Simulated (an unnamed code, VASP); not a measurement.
## TiO2: VASP beside the unnamed code

INCAR

```
PREC = Accurate ; ENCUT = 520
EDIFF = 1E-6 ; ISMEAR = 0
SIGMA = 0.05 ; LREAL = False
LASPH = True ; NELM = 60
ALGO = Normal ; ISIF = 2
LWAVE = False ; LCHARG = True
GGA = PE ; LVHAR = True
NBANDS = 60 ; KPAR = 4
```

File KPOINTS:

```
Automatic mesh
0
Gamma
  12 12 12
```

POSCAR

```
TiO2
1.0
   -4.3507577200      4.3507577200      1.8875556000
    4.3507577200     -4.3507577200      1.8875556000
    4.3507577200      4.3507577200     -1.8875556000
Ti O
4 8
Direct
    0.7077183000      0.0028552500      0.7105735400
    0.9971447500      0.7077183000      0.7048630500
    0.0028552500      0.2922817000      0.2951369500
    0.2922817000      0.9971447600      0.2894264600
    0.5011361800      0.1507847100      0.6519208900
    0.8383379800      0.8403974000      0.6787353800
    0.8492152900      0.5011361800      0.3503514600
    0.8403974000      0.1616620200      0.0020594200
    0.1596026000      0.8383379800      0.9979405800
    0.1507847100      0.4988638200      0.6496485400
    0.1616620200      0.1596026000      0.3212646200
    0.4988638200      0.8492152800      0.3480791100
```

Input for the unnamed code:

```yaml
crystal:
  lattice:
    - [-4.35075772, 4.35075772, 1.8875556]
    - [4.35075772, -4.35075772, 1.8875556]
    - [4.35075772, 4.35075772, -1.8875556]
  atoms:
    - { symbol: Ti, position: [0.7077183, 0.00285525, 0.71057354] }
    - { symbol: Ti, position: [0.99714475, 0.7077183, 0.70486305] }
    - { symbol: Ti, position: [0.00285525, 0.2922817, 0.29513695] }
    - { symbol: Ti, position: [0.2922817, 0.99714476, 0.28942646] }
    - { symbol: O, position: [0.50113618, 0.15078471, 0.65192089] }
    - { symbol: O, position: [0.83833798, 0.8403974, 0.67873538] }
    - { symbol: O, position: [0.84921529, 0.50113618, 0.35035146] }
    - { symbol: O, position: [0.8403974, 0.16166202, 0.00205942] }
    - { symbol: O, position: [0.1596026, 0.83833798, 0.99794058] }
    - { symbol: O, position: [0.15078471, 0.49886382, 0.64964854] }
    - { symbol: O, position: [0.16166202, 0.1596026, 0.32126462] }
    - { symbol: O, position: [0.49886382, 0.84921528, 0.34807911] }
basis:
  ecutwfc: 420
kpoints:
  mp_grid: { grid: [12, 12, 12] }
hamiltonian:
  xc: pbe
  pseudopotentials: { kind: paw }
scf:
  occupations: { method: gaussian, width: 0.05 }
output:
  forces: true
  eigenvalues: true
  eigenstates:
    nscf_kmesh: { grid: [16, 16, 16] }
    top_band: c6
    de_dk: true
    localisation: true
  stress: true
checkpoint:
  write: ck
  compress: false
  write_wavefunctions: false
  write_every: 100000
```

Alike in both runs: task single point; functional PBE; k mesh 12 × 12 × 12; occupations gaussian, width 0.05 eV; no spin polarisation.

|  | VASP | unnamed code |
| --- | --- | --- |
| version | VASP 6.6.1 | unnamed code |
| potentials or method | VASP PAW PBE potentials, release 64 (Ti_sv, O) | scalar-relativistic, plane waves, PAW |
| plane-wave cutoff (eV) | 520 | 420 |
| valence electrons in the cell | 96 | 96 |

|  | VASP | unnamed code | unnamed code less VASP |
| --- | --- | --- | --- |
| gap on the k mesh at the Fermi level (eV) | 1.62 | 1.64 | +0.020 |
| pressure (GPa) | 3.8 | 3.2 | -0.63 |
| traceless stress, the component that is largest in VASP (GPa) | 0.13 | 0.24 | +0.116 |
| rms of the force components (eV/Å) | 0.049 | 0.074 | +0.0246 |

Atom by atom the forces differ by 0.028 eV/Å (rms over components). The functional is the same, so the differences come from potentials, cutoffs and numerics.

Cost of the runs:

- unnamed code: 235 s of wall time on 4 threads of an Arm Neoverse N1, started by `dft run input.yaml --threads 4 --pin off --max-ram 9216MiB --backend cpu --events-out ev --progress --plain --runs-dir out`.

Each run was timed once on a host shared with other jobs, which can slow it. A time includes anything else that the run computed. The unnamed code was a development build. These times show the scale of the cost.
